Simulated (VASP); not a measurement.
A run of VASP 6.6.1 is set up as follows.

INCAR

```
  PREC = Accurate
  ENCUT = 400
  EDIFF = 1E-6
  ISMEAR = 0
  SIGMA = 0.1
  LREAL = False
  LASPH = True
  NELM = 200
  ALGO = Normal
  ISIF = 2
  LWAVE = False
  LCHARG = False
  ISPIN = 2
  MAGMOM = 0 0 0 1
  LORBIT = 11
  LMAXMIX = 4
  LDIPOL = True
  IDIPOL = 3
  DIPOL = 0.5 0.5 0.317
  GGA = PE
  IVDW = 12
  NBANDS = 26
  GGA_COMPAT = False
  NELMDL = -8
```

Contents of KPOINTS:

```
Automatic mesh
0
Gamma
  9 9 1
```

File POSCAR:

```
MoHSeS
1.0
    3.1742275654      0.0000000000      0.0000000000
   -1.5871137827      2.7489617091      0.0000000000
    0.0000000000      0.0000000000     18.8593381646
Mo S Se H
1 1 1 1
Direct
    0.0000000000      0.0000000000      0.3074725839
    0.3333333333      0.6666666667      0.3902225041
    0.6666666667      0.3333333333      0.2120965203
    0.5000000000      1.3333333333      0.3566605059
```

Potentials or basis: VASP PAW PBE potentials, release 64 (Mo_sv, S, Se, H).

The run is started by

```sh
$ cat potpaw_PBE.64/Mo_sv/POTCAR potpaw_PBE.64/S/POTCAR potpaw_PBE.64/Se/POTCAR potpaw_PBE.64/H/POTCAR > POTCAR
$ mpirun -np 1 vasp_std > vasp.out
```

Predict the dispersion energy per atom.

-0.290 eV.

What does it give for the net moment?

0.00 μB per cell.

What does it give for the largest force?

2.531 eV/Å.

Forces in eV/Å, atoms in the order of the input:
```
Mo  -0.045 -0.677 -1.546
S   -0.962  0.291  2.323
Se  -0.104 -0.017 -0.792
H    1.110  0.403  0.015
```

The PBE+D3(BJ) single point behind this (4 atoms in its input) took 11 min (wall time) on one MPI rank of virtual AMD Turin. The host was shared, so the time is rough.
